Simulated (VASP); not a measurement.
# Cu3O2 (I4/mmm) in VASP: notebook

Cu3O2 is run at these levels: LDA; tasks: single point.

Program: VASP 6.6.1. These are calculated values, not measurements. Logs are shortened: lines on timing, memory, paths and dates and some standing lists are left out, and cuts for length are marked.

## Step 1: The cell of the first run

It takes space group I4/mmm (No. 139, tetragonal). The conventional cell has a = 3.949 Å, b = 3.949 Å, c = 7.368 Å, α = 90.00°, β = 90.00°, γ = 90.00°. Cu (site symmetry -4m2) has 2 O at 1.84 Å within 2.4 Å. Cu (site symmetry 4/mmm) has 4 O at 1.97 Å and 8 Cu at 2.70 Å within 2.8 Å. O (site symmetry mmm) has 4 Cu at 1.84 to 1.97 Å within 2.4 Å.

## Step 2: Single point, LDA

INCAR

```
  PREC = Accurate
  ENCUT = 820
  EDIFF = 1E-6
  ISMEAR = 0
  SIGMA = 0.15
  LREAL = F
  LASPH = T
  NELM = 120
  ALGO = Normal
  ISIF = 2
  LWAVE = F
  LCHARG = F
  NBANDS = 42
  GGA_COMPAT = F
```

KPOINTS

```
Automatic mesh
0
Gamma
  14 14 14
```

POSCAR

```
Cu3O2
1.0
   -1.9745500000      1.9745500000      3.6842000000
    1.9745500000     -1.9745500000      3.6842000000
    1.9745500000      1.9745500000     -3.6842000000
Cu O
3 2
Direct
    0.2500000000      0.7500000000      0.5000000000
    0.7500000000      0.2500000000      0.5000000000
    0.0000000000      0.0000000000      0.0000000000
    0.0000000000      0.5000000000      0.5000000000
    0.5000000000      0.0000000000      0.5000000000
```

Potentials or basis: VASP PAW LDA potentials, release 64 (Cu_sv_GW, O).

Launch:

```bash
$ cat potpaw_LDA.64/Cu_sv_GW/POTCAR potpaw_LDA.64/O/POTCAR > POTCAR
$ mpirun -np 1 vasp_std > vasp.out
```

OUTCAR:

```text
PREC = Accurate
   ENCUT = 820
   EDIFF = 1E-6
   ISMEAR = 0
   LREAL = F
   LASPH = T
   NELM = 120
   ISIF = 2

 ion  position               nearest neighbor table
   1  0.250  0.750  0.500-   4 1.84   5 1.84
   2  0.750  0.250  0.500-   4 1.84   5 1.84
   3  0.000  0.000  0.000-   4 1.97   5 1.97   4 1.97   5 1.97
   4  0.000  0.500  0.500-   1 1.84   2 1.84   3 1.97   3 1.97
   5  0.500  0.000  0.500-   1 1.84   2 1.84   3 1.97   3 1.97

  LATTYP: Found a body centered tetragonal cell.
 ALAT       =     3.9491000000
 C/A-ratio  =     1.8658428503

  Lattice vectors:

 A1 = (  -1.9745500000,   1.9745500000,   3.6842000000)
 A2 = (   1.9745500000,  -1.9745500000,   3.6842000000)
 A3 = (   1.9745500000,   1.9745500000,  -3.6842000000)

Analysis of symmetry for initial positions (statically):
=====================================================================
 Subroutine PRICEL returns:
 Original cell was already a primitive cell.

 Routine SETGRP: Setting up the symmetry group for a
 body centered tetragonal supercell.

 Subroutine GETGRP returns: Found 16 space group operations
 (whereof 16 operations were pure point group operations)
 out of a pool of 16 trial point group operations.

The static configuration has the point symmetry D_4h.

Analysis of symmetry for dynamics (positions and initial velocities):
=====================================================================
 Subroutine PRICEL returns:
 Original cell was already a primitive cell.

 Routine SETGRP: Setting up the symmetry group for a
 body centered tetragonal supercell.

 Subroutine GETGRP returns: Found 16 space group operations
 (whereof 16 operations were pure point group operations)
 out of a pool of 16 trial point group operations.

The dynamic configuration has the point symmetry D_4h.

 Subroutine INISYM returns: Found 16 space group operations
 (whereof 16 operations are pure point group operations),
 and found     1 'primitive' translations

----------------------------------------------------------------------------------------

                                     Primitive cell

  volume of cell :      57.4565

  direct lattice vectors                    reciprocal lattice vectors
    -1.974550000  1.974550000  3.684200000     0.000000000  0.253222253  0.135714673
[... 84 lines left out ...]
   ISTART =      0    job   : 0-new  1-cont  2-samecut
   ICHARG =      2    charge: 1-file 2-atom 10-const
   ISPIN  =      1    spin polarized calculation?
   LNONCOLLINEAR =      F non collinear calculations
   LSORBIT =      F    spin-orbit coupling
   LASPH  =      T    aspherical Exc in radial PAW
   ENCUT  =  820.0 eV  60.27 Ry    7.76 a.u.  10.79 10.79 10.79*2*pi/ulx,y,z
   NELM   =    120;   NELMIN=  2; NELMDL= -5     # of ELM steps
   EDIFF  = 0.1E-05   stopping-criterion for ELM
   LREAL  =      F    real-space projection
[... 7 lines left out ...]
   TEBEG  =    0.0;   TEEND  =   0.0 temperature during run
   PSTRESS=    0.0 pullay stress
   NELECT =      69.0000    total number of electrons
   NUPDOWN=      -1.0000    fix difference up-down
   EMIN   =  10.00;   EMAX   =-10.00  energy-range for DOS
   EFERMI =   0.00;   METHOD = LEGACY
   ISMEAR =     0;   SIGMA  =   0.15  broadening in eV -4-tet -1-fermi 0-gaus
   EFERMI_NEDOS =   21; number of points for ismear=-14 and -15
   IALGO  =     38    algorithm
   IMIX   =      4    mixing-type and parameters
     AMIX     =   0.40;   BMIX     =  1.00
     AMIX_MAG =   1.60;   BMIX_MAG =  1.00
  volume/ion in A,a.u.               =      11.49        77.55
  Fermi-wavevector in a.u.,A,eV,Ry     =   1.740115  3.288341 41.198461  3.028001
  Thomas-Fermi vector in A             =   2.812826
   LORBIT       =      0    0 simple, 1 ext, 2 COOP (PROOUT), +10 PAW based schemes
   GGA     = CA    functional components
   LHFCALC =     F    Hartree Fock is set to
   AEXX    =    0.0000 exact exchange contribution
   IVDW    =     0    specifies the selected vdW correction
   LEPSILON=     F    determine dielectric tensor
   LRPA    =     F    only Hartree local field effects (RPA)
 non-spin polarized calculation
 Gauss-broadening in eV      SIGMA  =   0.15
  energy-cutoff  :      820.00
  volume of cell :       57.46
 maximum number of plane-waves:      3094
 NGX is ok and might be reduce to    48

 number of electron      69.0000009 magnetization

 Free energy of the ion-electron system (eV)
  ---------------------------------------------------
  ext. energy  EPLUGINS =         0.00000000
  ---------------------------------------------------
  free energy    TOTEN  =       -27.64665820 eV

  energy without entropy =      -27.62622220  energy(sigma->0) =      -27.63644020

 E-fermi :   4.5054     XC(G=0): -12.3657

 val. band max:        4.4993731969   @ k =   0.3571   0.0714   0.0714
 cond. band min:       4.5121027862   @ k =  -0.3571   0.1429   0.0714
 fundamental gap:      0.0127295894
 Fermi energy:         4.5053971526

 k-point     1 :       0.0000    0.0000    0.0000
  band No.  band energies     occupation
      1    -107.1086      2.00000
      2    -106.6927      2.00000
      3    -106.6897      2.00000
      4     -65.0881      2.00000
      5     -65.0881      2.00000
      6     -65.0459      2.00000
[... 1069 lines left out ...]
     41      14.6325      0.00000
     42      15.9633      0.00000

 [... further k-points ...]

------------------------ aborting loop because EDIFF is reached ----------------------------------------

  FORCE on cell =-STRESS in cart. coord.  units (eV):
  Direction    XX          YY          ZZ          XY          YZ          ZX
  --------------------------------------------------------------------------------------
  -------------------------------------------------------------------------------------
  Total       -1.9140970     -1.9140970     -5.4719352      0.0000000      0.0000000      0.0000000
  in kB      -53.3746518    -53.3746518   -152.5850798      0.0000000      0.0000000      0.0000000
  external PRESSURE =     -86.4447944 kB  Pullay stress =       0.0000000 kB

 VOLUME and BASIS-vectors are now :
 -----------------------------------------------------------------------------
  energy-cutoff  :      820.00
  volume of cell :       57.46
      direct lattice vectors                 reciprocal lattice vectors
    -1.974550000  1.974550000  3.684200000     0.000000000  0.253222253  0.135714673
     1.974550000 -1.974550000  3.684200000     0.253222253  0.000000000  0.135714673
     1.974550000  1.974550000 -3.684200000     0.253222253  0.253222253  0.000000000

 POSITION                                       TOTAL-FORCE (eV/Angst)
 -----------------------------------------------------------------------------------
      1.97455     -0.00000      1.84210         0.000000      0.000000      0.000000
     -0.00000      1.97455      1.84210         0.000000     -0.000000     -0.000000
      0.00000      0.00000      0.00000        -0.000000     -0.000000      0.000000
      1.97455      0.00000      0.00000        -0.000000     -0.000000      0.000000
      0.00000      1.97455      0.00000        -0.000000     -0.000000      0.000000
 -----------------------------------------------------------------------------------
    total drift:                                0.000000     -0.000000      0.000000

  FREE ENERGIE OF THE ION-ELECTRON SYSTEM (eV)
  ---------------------------------------------------
  free  energy   TOTEN  =       -27.6466581955 eV

  energy  without entropy=      -27.6262221972  energy(sigma->0) =      -27.63644020
```

OSZICAR:

```text
N       E                     dE             d eps       ncg     rms          rms(c)
DAV:   1     0.191587906374E+04    0.19159E+04   -0.49892E+04 29232   0.646E+03
DAV:   2     0.273955202630E+03   -0.16419E+04   -0.15891E+04 29720   0.144E+03
DAV:   3    -0.910904208713E+01   -0.28306E+03   -0.26641E+03 38912   0.840E+02
DAV:   4    -0.333128243365E+02   -0.24204E+02   -0.23196E+02 40336   0.285E+02
DAV:   5    -0.347186761018E+02   -0.14059E+01   -0.13881E+01 38568   0.555E+01    0.192E+01
DAV:   6    -0.330552897106E+02    0.16634E+01   -0.70272E+01 37048   0.369E+02    0.179E+01
DAV:   7    -0.276353610830E+02    0.54199E+01   -0.25409E+01 32392   0.290E+02    0.442E+00
DAV:   8    -0.277421750737E+02   -0.10681E+00   -0.24610E+00 39984   0.468E+01    0.285E+00
DAV:   9    -0.277047823136E+02    0.37393E-01   -0.42682E-01 35456   0.561E+01    0.233E+00
DAV:  10    -0.276526191679E+02    0.52163E-01   -0.23738E-01 37360   0.358E+01    0.598E-01
DAV:  11    -0.276476315755E+02    0.49876E-02   -0.23895E-02 36240   0.382E+00    0.391E-01
DAV:  12    -0.276467348059E+02    0.89677E-03   -0.82818E-03 40864   0.231E+00    0.855E-02
DAV:  13    -0.276466705547E+02    0.64251E-04   -0.47197E-04 36248   0.475E-01    0.398E-02
DAV:  14    -0.276466613497E+02    0.92050E-05   -0.11308E-04 40184   0.344E-01    0.125E-02
DAV:  15    -0.276466582034E+02    0.31463E-05   -0.12770E-05 30112   0.791E-02    0.236E-03
DAV:  16    -0.276466581955E+02    0.79963E-08   -0.44871E-07 14798   0.352E-02
   1 F= -.27646658E+02 E0= -.27636440E+02  d E =-.204360E-01
```

stdout:

```text
POSCAR found type information on POSCAR CuO
 POSCAR found :  2 types and       5 ions
 scaLAPACK will be used
 LDA part: xc-table for (Slater(with rela. corr.)+CA(PZ))
 , standard interpolation
 POSCAR, INCAR and KPOINTS ok, starting setup
 FFT: planning ... GRIDC
 FFT: planning ... GRID_SOFT
 FFT: planning ... GRID
 WAVECAR not read
 entering main loop
```

It took 18 min on 1 thread of Intel Xeon 6975P-C (Granite Rapids), shared host; peak memory 1 GiB.

Results:

```yaml
Free_energy: -27.6467 eV
Pressure: -8.6 GPa
Band_gap_on_the_k_mesh: zero (an odd number of electrons rules out a gap without spin polarisation)
```

Stress tensor (GPa, compression positive):
```
 -5.34   0.00   0.00
  0.00  -5.34   0.00
  0.00   0.00 -15.26
```

Levels at points of the mesh, in eV from the Fermi level:
| k point | band 33 | band 34 | band 35 | band 36 | band 37 | band 38 |
| --- | --- | --- | --- | --- | --- | --- |
| (0.00, 0.00, 0.00) | -0.91 | -0.91 | 0.39 | 0.42 | 5.13 | 5.13 |
| (0.50, 0.00, 0.00) | -1.00 | -0.58 | -0.23 | 2.72 | 3.17 | 8.25 |
| (0.50, 0.50, 0.00) | -0.43 | -0.24 | 0.27 | 1.43 | 3.58 | 3.64 |
| (0.50, 0.50, 0.50) | -1.34 | -0.39 | -0.39 | 3.51 | 4.54 | 6.28 |

Caveat: the stress differs along the axes, from -15 to -5 GPa. With open d or f shells a metallic result of LDA can be an artefact of self-interaction; +U or a hybrid may open a gap.

## Step 3: Single point, LDA

This run uses another cell than the first one, of 10.71 Å³/atom.

INCAR

```
PREC     = Accurate       # precision mode
ENCUT    = 820            # plane-wave cutoff, eV
EDIFF    = 1E-6           # SCF threshold, eV
ISMEAR   = 0              # smearing method
SIGMA    = 0.15           # smearing width, eV
LREAL    = False          # projectors in reciprocal space
LASPH    = True           # aspherical terms in the spheres
NELM     = 120            # most SCF steps
ALGO     = Normal         # electronic algorithm
ISIF     = 2              # what is computed and relaxed
LWAVE    = False          # write WAVECAR
LCHARG   = False          # write CHGCAR
NBANDS   = 42             # bands
GGA_COMPAT= False
```

KPOINTS is that of step 2.

POSCAR: that of step 2 with these lines changed.

```diff
@@ -2,5 +2,5 @@
 1.0
-   -1.9745500000      1.9745500000      3.6842000000
-    1.9745500000     -1.9745500000      3.6842000000
-    1.9745500000      1.9745500000     -3.6842000000
+   -2.0136500000      2.0136500000      3.3014000000
+    2.0136500000     -2.0136500000      3.3014000000
+    2.0136500000      2.0136500000     -3.3014000000
 Cu O
```

Potentials or basis: VASP PAW LDA potentials, release 64 (Cu_sv_GW, O).

Launch:

```bash
$ cat potpaw_LDA.64/Cu_sv_GW/POTCAR potpaw_LDA.64/O/POTCAR > POTCAR
$ mpirun -np 1 vasp_std > vasp.out
```

OUTCAR:

```text
PREC = Accurate
   ENCUT = 820
   EDIFF = 1E-6
   ISMEAR = 0
   LREAL = False
   LASPH = True
   NELM = 120
   ISIF = 2

 ion  position               nearest neighbor table
   1  0.250  0.750  0.500-   4 1.65   5 1.65   3 2.60   3 2.60   3 2.60   3 2.60
   2  0.750  0.250  0.500-   4 1.65   5 1.65   3 2.60   3 2.60   3 2.60   3 2.60
   3  0.000  0.000  0.000-   4 2.01   5 2.01   4 2.01   5 2.01   2 2.60   1 2.60   1 2.60   2 2.60
                             2 2.60   1 2.60   1 2.60   2 2.60
   4  0.000  0.500  0.500-   1 1.65   2 1.65   3 2.01   3 2.01
   5  0.500  0.000  0.500-   1 1.65   2 1.65   3 2.01   3 2.01

  LATTYP: Found a body centered tetragonal cell.
[... 1284 lines left out ...]
  -------------------------------------------------------------------------------------
  Total        0.3095067      0.3095067     23.4899565      0.0000000      0.0000000      0.0000000
  in kB        9.2609295      9.2609295    702.8565301      0.0000000      0.0000000      0.0000000
  external PRESSURE =     240.4594630 kB  Pullay stress =       0.0000000 kB

 VOLUME and BASIS-vectors are now :
 -----------------------------------------------------------------------------
  energy-cutoff  :      820.00
  volume of cell :       53.55
      direct lattice vectors                 reciprocal lattice vectors
    -2.013650000  2.013650000  3.301400000     0.000000000  0.248305316  0.151450900
     2.013650000 -2.013650000  3.301400000     0.248305316  0.000000000  0.151450900
     2.013650000  2.013650000 -3.301400000     0.248305316  0.248305316  0.000000000

 POSITION                                       TOTAL-FORCE (eV/Angst)
 -----------------------------------------------------------------------------------
      2.01365      0.00000      1.65070        -0.000000      0.000000      0.000000
      0.00000      2.01365      1.65070         0.000000     -0.000000      0.000000
      0.00000      0.00000      0.00000         0.000000     -0.000000     -0.000000
      2.01365      0.00000      0.00000         0.000000     -0.000000     -0.000000
      0.00000      2.01365      0.00000         0.000000     -0.000000     -0.000000
 -----------------------------------------------------------------------------------
    total drift:                               -0.000000     -0.000000      0.000000

  FREE ENERGIE OF THE ION-ELECTRON SYSTEM (eV)
  ---------------------------------------------------
  free  energy   TOTEN  =       -26.8198823012 eV

  energy  without entropy=      -26.7915638566  energy(sigma->0) =      -26.80572308
```

OSZICAR:

```text
N       E                     dE             d eps       ncg     rms          rms(c)
DAV:   1     0.191675543471E+04    0.19168E+04   -0.50160E+04 29532   0.665E+03
DAV:   2     0.275996975537E+03   -0.16408E+04   -0.15852E+04 29980   0.146E+03
DAV:   3    -0.952600496291E+01   -0.28552E+03   -0.26742E+03 38930   0.855E+02
DAV:   4    -0.326126421162E+02   -0.23087E+02   -0.22197E+02 40218   0.285E+02
DAV:   5    -0.339346606290E+02   -0.13220E+01   -0.13056E+01 38296   0.535E+01    0.201E+01
DAV:   6    -0.309372420669E+02    0.29974E+01   -0.66344E+01 37488   0.382E+02    0.155E+01
DAV:   7    -0.267816891489E+02    0.41556E+01   -0.20504E+01 33368   0.291E+02    0.527E+00
DAV:   8    -0.268827143135E+02   -0.10103E+00   -0.20827E+00 40296   0.431E+01    0.321E+00
DAV:   9    -0.268908314985E+02   -0.81172E-02   -0.60224E-01 36720   0.540E+01    0.267E+00
DAV:  10    -0.268220099429E+02    0.68822E-01   -0.19343E-01 31896   0.406E+01    0.528E-01
DAV:  11    -0.268200348830E+02    0.19751E-02   -0.36468E-02 40480   0.689E+00    0.237E-01
DAV:  12    -0.268199409528E+02    0.93930E-04   -0.29673E-03 40272   0.197E+00    0.826E-02
DAV:  13    -0.268198935034E+02    0.47449E-04   -0.42623E-04 39744   0.597E-01    0.248E-02
DAV:  14    -0.268198823101E+02    0.11193E-04   -0.60118E-05 33648   0.378E-01    0.468E-03
DAV:  15    -0.268198823012E+02    0.88730E-08   -0.32109E-06 21304   0.799E-02
   1 F= -.26819882E+02 E0= -.26805723E+02  d E =-.283184E-01
```

Wall time 19 min (1 thread of Intel Xeon 6975P-C (Granite Rapids), shared host); peak memory 0.93 GiB.

Results:

- Free energy: -26.8199 eV
- Pressure: 24.0 GPa
- Band gap on the k mesh: zero (an odd number of electrons rules out a gap without spin polarisation)

Stress tensor (GPa, compression positive):
```
 0.93  0.00  0.00
 0.00  0.93  0.00
 0.00  0.00 70.29
```

Levels at points of the mesh, in eV from the Fermi level:
| k point | band 31 | band 32 | band 33 | band 34 | band 35 | band 36 | band 37 | band 38 | band 39 | band 40 |
| --- | --- | --- | --- | --- | --- | --- | --- | --- | --- | --- |
| (0.00, 0.00, 0.00) | -2.09 | -1.97 | -0.66 | -0.66 | 0.40 | 1.40 | 5.09 | 5.09 | 7.29 | 7.35 |
| (0.50, 0.00, 0.00) | -1.76 | -1.51 | -1.09 | -0.77 | -0.18 | 3.57 | 3.87 | 7.93 | 8.71 | 8.73 |
| (0.50, 0.50, 0.00) | -1.81 | -0.77 | -0.40 | -0.30 | 0.14 | 1.06 | 3.78 | 4.61 | 9.29 | 9.34 |
| (0.50, 0.50, 0.50) | -2.12 | -2.10 | -1.37 | -0.16 | -0.16 | 3.20 | 6.00 | 6.47 | 6.47 | 6.83 |

Caveat: the stress differs along the axes, from 1 to 70 GPa. With open d or f shells a metallic result of LDA can be an artefact of self-interaction; +U or a hybrid may open a gap.

## Step 4: Single point, LDA

This run uses another cell than the first one, of 11.42 Å³/atom.

INCAR

```
SYSTEM = Cu3O2
PREC     = Accurate       ! precision mode
ENCUT    = 820            ! plane-wave cutoff, eV
EDIFF    = 1E-6           ! SCF threshold, eV
ISMEAR   = 0              ! smearing method
SIGMA    = 0.15           ! smearing width, eV
LREAL    = .False.        ! projectors in reciprocal space
LASPH    = .True.         ! aspherical terms in the spheres
NELM     = 120            ! most SCF steps
ALGO     = Normal         ! electronic algorithm
ISIF     = 2              ! what is computed and relaxed
LWAVE    = .False.        ! write WAVECAR
LCHARG   = .False.        ! write CHGCAR
NBANDS   = 42             ! bands
GGA_COMPAT= .False.
```

KPOINTS

```
Automatic mesh
0
Gamma
  14 14 14
  0 0 0
```

POSCAR: that of step 3 with these lines changed.

```diff
@@ -2,5 +2,5 @@
 1.0
-   -2.0136500000      2.0136500000      3.3014000000
-    2.0136500000     -2.0136500000      3.3014000000
-    2.0136500000      2.0136500000     -3.3014000000
+   -1.9941000000      1.9941000000      3.5884925292
+    1.9941000000     -1.9941000000      3.5884925292
+    1.9941000000      1.9941000000     -3.5884925292
 Cu O
```

Launch:

```bash
$ cat potpaw_LDA.64/Cu_sv_GW/POTCAR potpaw_LDA.64/O/POTCAR > POTCAR
$ mpirun -np 1 vasp_std > vasp.out
```

Run time: 28 min. Hardware: 1 thread of Intel Xeon 6975P-C (Granite Rapids), shared host; peak memory 1 GiB.

The run converged. Its results:

- Free energy: -27.6939 eV
- Pressure: -4.4 GPa
- Band gap on the k mesh: zero (an odd number of electrons rules out a gap without spin polarisation)

Stress tensor (GPa, compression positive):
```
-5.26  0.00  0.00
 0.00 -5.26  0.00
 0.00  0.00 -2.76
```

Levels at points of the mesh, in eV from the Fermi level:
| k point | band 31 | band 32 | band 33 | band 34 | band 35 | band 36 | band 37 | band 38 | band 39 | band 40 |
| --- | --- | --- | --- | --- | --- | --- | --- | --- | --- | --- |
| (0.00, 0.00, 0.00) | -1.76 | -1.60 | -0.83 | -0.83 | 0.40 | 0.65 | 5.12 | 5.12 | 7.00 | 7.35 |
| (0.50, 0.00, 0.00) | -1.60 | -1.38 | -0.98 | -0.61 | -0.21 | 2.95 | 3.38 | 8.14 | 8.39 | 8.43 |
| (0.50, 0.50, 0.00) | -1.62 | -0.50 | -0.48 | -0.25 | 0.30 | 1.30 | 3.68 | 3.83 | 7.96 | 9.45 |
| (0.50, 0.50, 0.50) | -1.88 | -1.60 | -1.32 | -0.32 | -0.32 | 3.39 | 4.91 | 6.34 | 6.34 | 7.23 |

Caveat: the cell stands under tension. With open d or f shells a metallic result of LDA can be an artefact of self-interaction; +U or a hybrid may open a gap.

## Step 5: Overview

```tsv
cell	gap on the mesh (eV)	pressure (GPa)
a = 4.623 Å, angles 129.4, 129.4, 74.3°, 5 atoms	none	-8.6
a = 4.360 Å, angles 125.0, 125.0, 81.6°, 5 atoms	none	24.0
a = 4.564 Å, angles 128.2, 128.2, 76.3°, 5 atoms	none	-4.4
```

Alike in all rows: task single point; level LDA; potentials or basis VASP PAW LDA potentials, release 64 (Cu_sv_GW, O); no spin polarisation; k mesh 14 × 14 × 14; cutoff (eV) 820; smearing gaussian 0.15 eV.

Caveats: the stress differs along the axes, from -15 to -5 GPa (at least some runs); the stress differs along the axes, from 1 to 70 GPa (at least some runs); the cell stands under tension (at least some runs).

Total energies depend on the potentials used, so only differences within one code and one set of settings carry meaning.
